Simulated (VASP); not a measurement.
# TiTe2 (P-3m1) in VASP: single point with PBE

Aim: the single point of TiTe2 with PBE.

Program: VASP 6.6.1. These are calculated values, not measurements. Logs are shortened: lines on timing, memory, paths and dates and some standing lists are left out, and cuts for length are marked.

## 1. The cell of the first run

It takes space group P-3m1 (No. 164, trigonal). Conventional cell: a = 3.791 Å, b = 3.791 Å, c = 6.554 Å, α = 90.00°, β = 90.00°, γ = 120.00°. Within 3.6 Å of Ti (site symmetry -3m) lie 6 Te at 2.77 Å. Within 3.6 Å of Te (site symmetry 3m) lie 3 Ti at 2.77 Å.

## 2. Single point, PBE, non-collinear spin, zero start, spin-orbit coupling

The input, INCAR:

```
SYSTEM = TiTe2
PREC = Accurate
ENCUT = 500
EDIFF = 1E-6
ISMEAR = -1
SIGMA = 0.02
LREAL = .False.
LASPH = .True.
NELM = 200
ALGO = Normal
ISIF = 2
LWAVE = .False.
LCHARG = .False.
LNONCOLLINEAR = .True.
MAGMOM = 0 0 0 0 0 0 0 0 0
LORBIT = 11
LSORBIT = .True.
GGA_COMPAT = .False.
LORBMOM = .True.
LMAXMIX = 4
GGA = PE
NBANDS = 37
```

The input, KPOINTS:

```
regular mesh
0
Gamma
  6 6 2
  0 0 0
```

The input, POSCAR:

```
TiTe2
1.0
    3.7908320878      0.0000000000      0.0000000000
   -1.8954160439      3.2829568895      0.0000000000
    0.0000000000      0.0000000000      6.5541626300
Ti Te
1 2
Direct
    0.0000000000      0.0000000000      0.0000000000
    0.3333333333      0.6666666667      0.2578174199
    0.6666666667      0.3333333333      0.7421825801
```

Potentials or basis: VASP PAW PBE potentials, release 64 (Ti_sv, Te).

Command:

```sh
> cat potpaw_PBE.64/Ti_sv/POTCAR potpaw_PBE.64/Te/POTCAR > POTCAR
> mpirun -np 1 vasp_ncl > vasp.out
```

OUTCAR:

```text
SYSTEM = TiTe2
   PREC = Accurate
   ENCUT = 500
   EDIFF = 1E-6
   ISMEAR = -1
   LREAL = .False.
   LASPH = .True.
   NELM = 200
   ISIF = 2
   LNONCOLLINEAR = .True.
   LORBIT = 11
   LSORBIT = .True.
   GGA = PE

 ion  position               nearest neighbor table
   1  0.000  0.000  0.000-   2 2.77   3 2.77   2 2.77   3 2.77   3 2.77   2 2.77
   2  0.333  0.667  0.258-   1 2.77   1 2.77   1 2.77
   3  0.667  0.333  0.742-   1 2.77   1 2.77   1 2.77

  LATTYP: Found a hexagonal cell.
 ALAT       =     3.7908320878
 C/A-ratio  =     1.7289509211

  Lattice vectors:

 A1 = (   3.7908320878,   0.0000000000,   0.0000000000)
 A2 = (  -1.8954160439,   3.2829568895,   0.0000000000)
 A3 = (   0.0000000000,   0.0000000000,   6.5541626300)

Analysis of symmetry for initial positions (statically):
=====================================================================
 Subroutine PRICEL returns:
 Original cell was already a primitive cell.

 Routine SETGRP: Setting up the symmetry group for a
 hexagonal supercell.

 Subroutine GETGRP returns: Found 12 space group operations
 (whereof 12 operations were pure point group operations)
 out of a pool of 24 trial point group operations.

The static configuration has the point symmetry D_3d.

Analysis of symmetry for dynamics (positions and initial velocities):
=====================================================================
 Subroutine PRICEL returns:
 Original cell was already a primitive cell.

 Routine SETGRP: Setting up the symmetry group for a
 hexagonal supercell.

 Subroutine GETGRP returns: Found 12 space group operations
 (whereof 12 operations were pure point group operations)
 out of a pool of 24 trial point group operations.

The dynamic configuration has the point symmetry D_3d.

Analysis of structural, dynamic, and magnetic symmetry:
=====================================================================
 Subroutine PRICEL returns:
 Original cell was already a primitive cell.

 Routine SETGRP: Setting up the symmetry group for a
 hexagonal supercell.

 Subroutine GETGRP returns: Found 12 space group operations
 (whereof 12 operations were pure point group operations)
 out of a pool of 24 trial point group operations.

The overall configuration has the point symmetry D_3d.

 Subroutine INISYM returns: Found 12 space group operations
 (whereof 12 operations are pure point group operations),
 and found     1 'primitive' translations

----------------------------------------------------------------------------------------

                                     Primitive cell

  volume of cell :      81.5675

  direct lattice vectors                    reciprocal lattice vectors
     3.790832088  0.000000000  0.000000000     0.263794327  0.152301726  0.000000000
    -1.895416044  3.282956889  0.000000000     0.000000000  0.304603452  0.000000000
     0.000000000  0.000000000  6.554162630     0.000000000  0.000000000  0.152574792

  length of vectors
     3.790832088  3.790832088  6.554162630     0.304603452  0.304603452  0.152574792

  position of ions in fractional coordinates (direct lattice)
     0.000000000  0.000000000  0.000000000
     0.333333333  0.666666667  0.257817420
     0.666666667  0.333333333  0.742182580

  ion indices of the primitive-cell ions
   primitive index   ion index
                 1           1
                 2           2
                 3           3

----------------------------------------------------------------------------------------

 KPOINTS: regular mesh

Automatic generation of k-mesh.
 Grid dimensions read from file:
 generate k-points for:    6    6    2

 Generating k-lattice:

  Cartesian coordinates                     Fractional coordinates (reciprocal lattice)
     0.043965721  0.025383621  0.000000000     0.166666667 -0.000000000  0.000000000
     0.000000000  0.050767242  0.000000000     0.000000000  0.166666667  0.000000000
[... 87 lines left out ...]

 number of electron      24.0000001 magnetization      -0.0000000      0.0000000      0.0000000

 Free energy of the ion-electron system (eV)
  ---------------------------------------------------
  ext. energy  EPLUGINS =         0.00000000
  ---------------------------------------------------
  free energy    TOTEN  =       -16.40603474 eV

  energy without entropy =      -16.40180173  energy(sigma->0) =      -16.40391824

 E-fermi :   6.7105     XC(G=0):  -9.7649

 val. band max:        6.6924455971   @ k =   0.3333   0.0000   0.5000
 cond. band min:       6.7658835751   @ k =   0.3333   0.0000   0.0000
 fundamental gap:      0.0734379780
 Fermi energy:         6.7104997423

 k-point     1 :       0.0000    0.0000    0.0000
  band No.  band energies     occupation
      1     -50.8206      1.00000
      2     -50.8206      1.00000
      3     -27.5015      1.00000
      4     -27.5015      1.00000
      5     -26.8578      1.00000
      6     -26.8578      1.00000
[... 535 lines left out ...]
     35      12.3044      0.00000
     36      12.3059      0.00000
 [bands above 36 left out]

------------------------ aborting loop because EDIFF is reached ----------------------------------------

  FORCE on cell =-STRESS in cart. coord.  units (eV):
  Direction    XX          YY          ZZ          XY          YZ          ZX
  --------------------------------------------------------------------------------------
  -------------------------------------------------------------------------------------
  Total        0.4409693      0.4409693      0.5842537      0.0000000      0.0000000      0.0000000
  in kB        8.6616780      8.6616780     11.4761202      0.0000000      0.0000000      0.0000000
  external PRESSURE =       9.5998254 kB  Pullay stress =       0.0000000 kB

 VOLUME and BASIS-vectors are now :
 -----------------------------------------------------------------------------
  energy-cutoff  :      500.00
  volume of cell :       81.57
      direct lattice vectors                 reciprocal lattice vectors
     3.790832088  0.000000000  0.000000000     0.263794327  0.152301726  0.000000000
    -1.895416044  3.282956889  0.000000000     0.000000000  0.304603452  0.000000000
     0.000000000  0.000000000  6.554162630     0.000000000  0.000000000  0.152574792

 POSITION                                       TOTAL-FORCE (eV/Angst)
 -----------------------------------------------------------------------------------
      0.00000      0.00000      0.00000        -0.000000      0.000000      0.000000
     -0.00000      2.18864      1.68978         0.000000     -0.000000      0.102020
      1.89542      1.09432      4.86439        -0.000000      0.000000     -0.102020
 -----------------------------------------------------------------------------------
    total drift:                               -0.000000     -0.000000     -0.000000

  FREE ENERGIE OF THE ION-ELECTRON SYSTEM (eV)
  ---------------------------------------------------
  free  energy   TOTEN  =       -16.4060347443 eV

  energy  without entropy=      -16.4018017260  energy(sigma->0) =      -16.40391824

 orbital moment (x)

 # of ion     p       d       tot
 ----------------------------------------
  1         0.000   0.000   0.000
  2        -0.000  -0.000  -0.000
  3        -0.000   0.000  -0.000
 ----------------------------------------
           -0.000   0.000  -0.000

 orbital moment (y)

 # of ion     p       d       tot
 ----------------------------------------
  1         0.000   0.000   0.000
  2         0.000   0.000   0.000
  3         0.000  -0.000   0.000
 ----------------------------------------
            0.000   0.000   0.000

 orbital moment (z)

 # of ion     p       d       tot
 ----------------------------------------
  1         0.000   0.000   0.000
  2         0.000   0.000   0.000
  3         0.000   0.000   0.000
 ----------------------------------------
            0.000   0.000   0.000

 Spin-Orbit-Coupling matrix elements

 Ion:    1  E_soc:     -0.0144798
 l=   1
     0.0000000    -0.0019148    -0.0018261
    -0.0019148     0.0000000    -0.0019148
    -0.0018261    -0.0019148     0.0000000
 l=   2
     0.0000000    -0.0001327     0.0000000    -0.0001327    -0.0002719
    -0.0001327     0.0000000    -0.0002417    -0.0002983    -0.0001327
     0.0000000    -0.0002417     0.0000000    -0.0002417     0.0000000
    -0.0001327    -0.0002983    -0.0002417     0.0000000    -0.0001327
    -0.0002719    -0.0001327     0.0000000    -0.0001327     0.0000000
 l=   3
     0.0000000     0.0000000     0.0000000     0.0000000     0.0000000     0.0000000     0.0000000
     0.0000000     0.0000000     0.0000000     0.0000000     0.0000000     0.0000000     0.0000000
     0.0000000     0.0000000     0.0000000     0.0000000     0.0000000     0.0000000     0.0000000
     0.0000000     0.0000000     0.0000000     0.0000000     0.0000000     0.0000000     0.0000000
[... 29 lines left out ...]
 l=   2
     0.0000000    -0.0000179     0.0000000    -0.0000179    -0.0000491
    -0.0000179     0.0000000    -0.0000248     0.0000190    -0.0000179
     0.0000000    -0.0000248     0.0000000    -0.0000248     0.0000000
    -0.0000179     0.0000190    -0.0000248     0.0000000    -0.0000179
    -0.0000491    -0.0000179     0.0000000    -0.0000179     0.0000000
 l=   3
     0.0000000     0.0000000     0.0000000     0.0000000     0.0000000     0.0000000     0.0000000
     0.0000000     0.0000000     0.0000000     0.0000000     0.0000000     0.0000000     0.0000000
     0.0000000     0.0000000     0.0000000     0.0000000     0.0000000     0.0000000     0.0000000
     0.0000000     0.0000000     0.0000000     0.0000000     0.0000000     0.0000000     0.0000000
     0.0000000     0.0000000     0.0000000     0.0000000     0.0000000     0.0000000     0.0000000
     0.0000000     0.0000000     0.0000000     0.0000000     0.0000000     0.0000000     0.0000000
     0.0000000     0.0000000     0.0000000     0.0000000     0.0000000     0.0000000     0.0000000

 total charge

# of ion       s       p       d       tot
------------------------------------------
    1        2.169   6.121   1.877  10.166
    2        1.382   2.000   0.037   3.419
    3        1.382   2.000   0.037   3.419
--------------------------------------------------
tot          4.932  10.121   1.951  17.003

 magnetization (x)

# of ion       s       p       d       tot
------------------------------------------
    1        0.000   0.000   0.000   0.000
    2        0.000   0.000   0.000   0.000
    3        0.000   0.000   0.000   0.000
--------------------------------------------------
tot          0.000   0.000   0.000   0.000

 magnetization (y)

# of ion       s       p       d       tot
------------------------------------------
    1       -0.000  -0.000  -0.000  -0.000
    2       -0.000   0.000   0.000  -0.000
    3        0.000   0.000  -0.000   0.000
--------------------------------------------------
tot         -0.000  -0.000  -0.000  -0.000

 magnetization (z)

# of ion       s       p       d       tot
------------------------------------------
    1        0.000   0.000   0.000   0.000
    2        0.000   0.000   0.000   0.000
    3        0.000   0.000   0.000   0.000
--------------------------------------------------
tot          0.000   0.000   0.000   0.000
```

Run time: 2.2 min. Hardware: 1 thread of Intel Xeon 8481C, shared host; peak memory 0.37 GiB.

Results:

| Item | Value |
| --- | --- |
| Free energy | -16.4060 eV |
| Pressure | 1.0 GPa |
| Largest force | 0.102 eV/Å |
| Net moment | 0.00 μB per cell |
| Valence electrons inside the program's atomic spheres | Ti 10.17; Te 3.42 |

Forces in eV/Å, atoms in the order of the input:
```
Ti   0.000  0.000  0.000
Te   0.000  0.000  0.102
Te   0.000  0.000 -0.102
```

Moments on the atoms (μB; x, y, z):
```
Ti  0.00 0.00 0.00
Te  0.00 0.00 0.00
Te  0.00 0.00 0.00
```

Caveat: the k points lie up to 0.48 Å⁻¹ apart; this functional lacks dispersion, which binds layers or chains, so the pressure and a relaxed spacing across them are unreliable.
